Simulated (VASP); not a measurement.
# ScAl (Pm-3m) in VASP: notebook

The runs below take ScAl through elastic constants, vibrations by perturbation theory, with LDA.

All numbers are computed with VASP 6.6.1; they aren't measurements. Logs are shortened: lines on timing, memory, paths and dates and some standing lists are left out, and cuts for length are marked.

## Step 1: The cell of the first run

The structure is cubic, space group Pm-3m (No. 221). The conventional cell has a = 3.310 Å, b = 3.310 Å, c = 3.310 Å, α = 90.00°, β = 90.00°, γ = 90.00°. Sc (site symmetry m-3m) has 8 Al at 2.87 Å and 6 Sc at 3.31 Å within 3.8 Å. Al (site symmetry m-3m) has 8 Sc at 2.87 Å and 6 Al at 3.31 Å within 3.8 Å.

## Step 2: Elastic constants, LDA

The input, INCAR:

```
  ALGO = Normal
  EDIFF = 1E-8
  ENCUT = 600
  IBRION = 6
  ISIF = 3
  ISMEAR = -1
  LASPH = True
  LCHARG = False
  LREAL = False
  LWAVE = False
  NBANDS = 14
  NELM = 80
  NFREE = 2
  NSW = 1
  POTIM = 0.015
  PREC = Accurate
  SIGMA = 0.15
```

The input, KPOINTS:

```
k-points
0
Gamma
  12 12 12
```

The input, POSCAR:

```
ScAl
1.0
    3.3103785501      0.0000000000      0.0000000000
    0.0000000000      3.3103785501      0.0000000000
    0.0000000000      0.0000000000      3.3103785501
Sc Al
1 1
Direct
    0.5000000000      0.5000000000      0.5000000000
    0.0000000000      0.0000000000      0.0000000000
```

Potentials or basis: VASP PAW LDA potentials, release 64 (Sc_sv, Al).

The run is started by

```bash
cat potpaw_LDA.64/Sc_sv/POTCAR potpaw_LDA.64/Al/POTCAR > POTCAR
mpirun -np 1 vasp_std > vasp.out
```

OUTCAR:

```text
EDIFF = 1E-8
   ENCUT = 600
   IBRION = 6
   ISIF = 3
   ISMEAR = -1
   LASPH = True
   LREAL = False
   NELM = 80
   NFREE = 2
   NSW = 1
   POTIM = 0.015
   PREC = Accurate

 ion  position               nearest neighbor table
   1  0.500  0.500  0.500-   2 2.87   2 2.87   2 2.87   2 2.87   2 2.87   2 2.87   2 2.87   2 2.87

   2  0.000  0.000  0.000-   1 2.87   1 2.87   1 2.87   1 2.87   1 2.87   1 2.87   1 2.87   1 2.87

  LATTYP: Found a simple cubic cell.
 ALAT       =     3.3103785501

  Lattice vectors:

 A1 = (   3.3103785501,   0.0000000000,   0.0000000000)
 A2 = (   0.0000000000,   3.3103785501,   0.0000000000)
 A3 = (   0.0000000000,   0.0000000000,   3.3103785501)

Analysis of symmetry for initial positions (statically):
=====================================================================
 Subroutine PRICEL returns:
 Original cell was already a primitive cell.

 Routine SETGRP: Setting up the symmetry group for a
 simple cubic supercell.

 Subroutine GETGRP returns: Found 48 space group operations
 (whereof 48 operations were pure point group operations)
 out of a pool of 48 trial point group operations.

The static configuration has the point symmetry O_h .

Analysis of symmetry for dynamics (positions and initial velocities):
=====================================================================
 Subroutine PRICEL returns:
 Original cell was already a primitive cell.

 Routine SETGRP: Setting up the symmetry group for a
 simple cubic supercell.

 Subroutine GETGRP returns: Found 48 space group operations
 (whereof 48 operations were pure point group operations)
 out of a pool of 48 trial point group operations.

The dynamic configuration has the point symmetry O_h .

 Subroutine INISYM returns: Found 48 space group operations
 (whereof 48 operations are pure point group operations),
 and found     1 'primitive' translations

----------------------------------------------------------------------------------------

                                     Primitive cell

  volume of cell :      36.2771

  direct lattice vectors                    reciprocal lattice vectors
     3.310378550  0.000000000  0.000000000     0.302080256  0.000000000  0.000000000
     0.000000000  3.310378550  0.000000000     0.000000000  0.302080256  0.000000000
     0.000000000  0.000000000  3.310378550     0.000000000  0.000000000  0.302080256

  length of vectors
     3.310378550  3.310378550  3.310378550     0.302080256  0.302080256  0.302080256

  position of ions in fractional coordinates (direct lattice)
     0.500000000  0.500000000  0.500000000
     0.000000000  0.000000000  0.000000000

  ion indices of the primitive-cell ions
   primitive index   ion index
                 1           1
                 2           2

----------------------------------------------------------------------------------------

 KPOINTS: k-points

Automatic generation of k-mesh.
 Grid dimensions read from file:
[... 115 lines left out ...]

------------------------ aborting loop because EDIFF is reached ----------------------------------------

  FORCE on cell =-STRESS in cart. coord.  units (eV):
  Direction    XX          YY          ZZ          XY          YZ          ZX
  --------------------------------------------------------------------------------------
  -------------------------------------------------------------------------------------
  Total        0.0508063      0.0508063      0.0508063      0.0000000      0.0000000     -0.0000000
  in kB        2.2438560      2.2438560      2.2438560      0.0000000      0.0000000     -0.0000000
  external PRESSURE =       2.2438560 kB  Pullay stress =       0.0000000 kB
[... 89 lines left out ...]
  FREE ENERGIE OF THE ION-ELECTRON SYSTEM (eV)
  ---------------------------------------------------
  free  energy   TOTEN  =       -11.9183126743 eV

  energy  without entropy=      -11.8473375785  energy(sigma->0) =      -11.88282513

[... ionic steps 4 to 14 ...]

--------------------------------------- Ionic step       15  -------------------------------------------

 number of electron      14.0000002 magnetization

------------------------ aborting loop because EDIFF is reached ----------------------------------------
[... 67 lines left out ...]
--------------------------------------- Ionic step       17  -------------------------------------------

 number of electron      14.0000002 magnetization

 Free energy of the ion-electron system (eV)
  ---------------------------------------------------
  ext. energy  EPLUGINS =         0.00000000
  ---------------------------------------------------
  free energy    TOTEN  =       -11.92116546 eV

  energy without entropy =      -11.84837116  energy(sigma->0) =      -11.88476831

 E-fermi :   6.2279     XC(G=0): -10.7546

 val. band max:        6.1838538846   @ k =   0.4167   0.4167   0.0833
 cond. band min:       6.2379679042   @ k =   0.5000   0.4167   0.1667
 fundamental gap:      0.0541140196
 Fermi energy:         6.2279473818

 k-point     1 :       0.0000    0.0000    0.0000
  band No.  band energies     occupation
      1     -42.4253      2.00000
      2     -21.3512      2.00000
      3     -21.3512      2.00000
      4     -21.3512      2.00000
      5      -2.3594      2.00000
      6       5.4941      1.98510
      7       5.4942      1.98510
      8       9.0747      0.00000
      9       9.0747      0.00000
     10       9.0749      0.00000
     11      10.2275      0.00000
     12      10.2275      0.00000
     13      10.2278      0.00000
     14      15.2274      0.00000
[... 377 lines left out ...]
      1     -42.3922      2.00000
      2     -21.5372      2.00000
      3     -21.4923      2.00000
      4     -21.3170      2.00000
      5       0.9069      2.00000
      6       3.5319      2.00000
      7       4.8890      1.99973
      8       6.5396      0.22258
      9       7.6387      0.00016
     10       8.0843      0.00001
     11      10.0839      0.00000
     12      11.4690      0.00000
     13      12.4555      0.00000
     14      13.9841      0.00000

 [... further k-points ...]

------------------------ aborting loop because EDIFF is reached ----------------------------------------

  FORCE on cell =-STRESS in cart. coord.  units (eV):
  Direction    XX          YY          ZZ          XY          YZ          ZX
  --------------------------------------------------------------------------------------
  -------------------------------------------------------------------------------------
  Total        0.0514048      0.0525172      0.0525172      0.0000000      0.0000000      0.0000000
  in kB        2.2702888      2.3194176      2.3194176      0.0000000      0.0000000      0.0000000
  external PRESSURE =       2.3030413 kB  Pullay stress =       0.0000000 kB
[... 17 lines left out ...]
  FREE ENERGIE OF THE ION-ELECTRON SYSTEM (eV)
  ---------------------------------------------------
  free  energy   TOTEN  =       -11.9211654597 eV

  energy  without entropy=      -11.8483711579  energy(sigma->0) =      -11.88476831

 INTERNAL STRAIN TENSORS FROM STRAINED CELLS
 ============================================

 INTERNAL STRAIN TENSOR FOR ION    1 for displacements in x,y,z  (eV/Angst):
          X           Y           Z          XY          YZ          ZX
  --------------------------------------------------------------------------------
  x     0.00000     0.00000     0.00000     0.00000     0.00000    -0.00000
  y     0.00000     0.00000     0.00000     0.00000     0.00000     0.00000
  z     0.00000     0.00000     0.00000     0.00000     0.00000     0.00000

 INTERNAL STRAIN TENSORS FROM DISPLACED ATOMS
 ============================================

 INTERNAL STRAIN TENSOR FOR ION    1 for displacements in x,y,z  (eV/Angst):
          X           Y           Z          XY          YZ          ZX
  --------------------------------------------------------------------------------
  x     0.00000     0.00000     0.00000     0.00000     0.00000     0.00000
  y     0.00000     0.00000     0.00000     0.00000     0.00000     0.00000
  z     0.00000     0.00000     0.00000     0.00000     0.00000     0.00000

 INTERNAL STRAIN TENSOR FOR ION    2 for displacements in x,y,z  (eV/Angst):
          X           Y           Z          XY          YZ          ZX
  --------------------------------------------------------------------------------
  x     0.00000     0.00000     0.00000     0.00000     0.00000     0.00000
  y     0.00000     0.00000     0.00000     0.00000     0.00000     0.00000
  z     0.00000     0.00000     0.00000     0.00000     0.00000     0.00000

 Eigenvectors and eigenvalues of the dynamical matrix
 ----------------------------------------------------

   1 f  =    8.876707 THz    55.773996 2PiTHz  296.095078 cm-1    36.711094 meV
             X         Y         Z           dx          dy          dz
      1.655189  1.655189  1.655189     0.612456   -0.000000    0.000000
      0.000000  0.000000  0.000000    -0.790505    0.000000    0.000000
[... 21 lines left out ...]
   6 f/i=    0.000350 THz     0.002201 2PiTHz    0.011683 cm-1     0.001448 meV
             X         Y         Z           dx          dy          dz
      1.655189  1.655189  1.655189    -0.000000   -0.000000    0.790505
      0.000000  0.000000  0.000000     0.000000    0.000000    0.612456

--------------------------------------------------------------------------------------------------------

 ELASTIC MODULI CONTR FROM IONIC RELAXATION (kBar)
 Direction    XX          YY          ZZ          XY          YZ          ZX
 --------------------------------------------------------------------------------
 XX           0.0000      0.0000      0.0000      0.0000      0.0000      0.0000
 YY           0.0000      0.0000      0.0000      0.0000      0.0000      0.0000
 ZZ           0.0000      0.0000      0.0000      0.0000      0.0000      0.0000
 XY           0.0000      0.0000      0.0000      0.0000      0.0000      0.0000
 YZ           0.0000      0.0000      0.0000      0.0000      0.0000      0.0000
 ZX           0.0000      0.0000      0.0000      0.0000      0.0000      0.0000
 --------------------------------------------------------------------------------

 TOTAL ELASTIC MODULI (kBar)
 Direction    XX          YY          ZZ          XY          YZ          ZX
 --------------------------------------------------------------------------------
 XX        1018.2419    786.9017    786.9017      0.0000      0.0000     -0.0000
 YY         786.9017   1018.2419    786.9017     -0.0000      0.0000      0.0000
 ZZ         786.9017    786.9017   1018.2419      0.0000      0.0000     -0.0000
 XY           0.0000     -0.0000      0.0000    967.1098      0.0000      0.0000
 YZ           0.0000      0.0000      0.0000      0.0000    967.1098      0.0000
 ZX          -0.0000      0.0000     -0.0000      0.0000      0.0000    967.1098
 --------------------------------------------------------------------------------
```

It took 13 min on 1 thread of Intel Xeon 6975P-C (Granite Rapids), shared host; peak memory 0.59 GiB.

What came out:

- Elastic constants C11, C12, C44: 102, 79, 97 GPa
- Voigt bulk modulus: 86 GPa
- Highest phonon frequency at Γ: 296 cm⁻¹

Phonon frequencies in cm⁻¹ (negative: imaginary):
| q point | frequencies |
| --- | --- |
| (0.000, 0.000, 0.000) | 0 0 0 296 296 296 |

Elastic tensor in Voigt notation (GPa, in the Cartesian axes of the cell as first typed):
```
102  79  79   0   0   0
 79 102  79   0   0   0
 79  79 102   0   0   0
  0   0   0  97   0   0
  0   0   0   0  97   0
  0   0   0   0   0  97
```

Clamped-ion elastic tensor (GPa):
```
102  79  79   0   0   0
 79 102  79   0   0   0
 79  79 102   0   0   0
  0   0   0  97   0   0
  0   0   0   0  97   0
  0   0   0   0   0  97
```

(Part 1 of 2 ends here.)
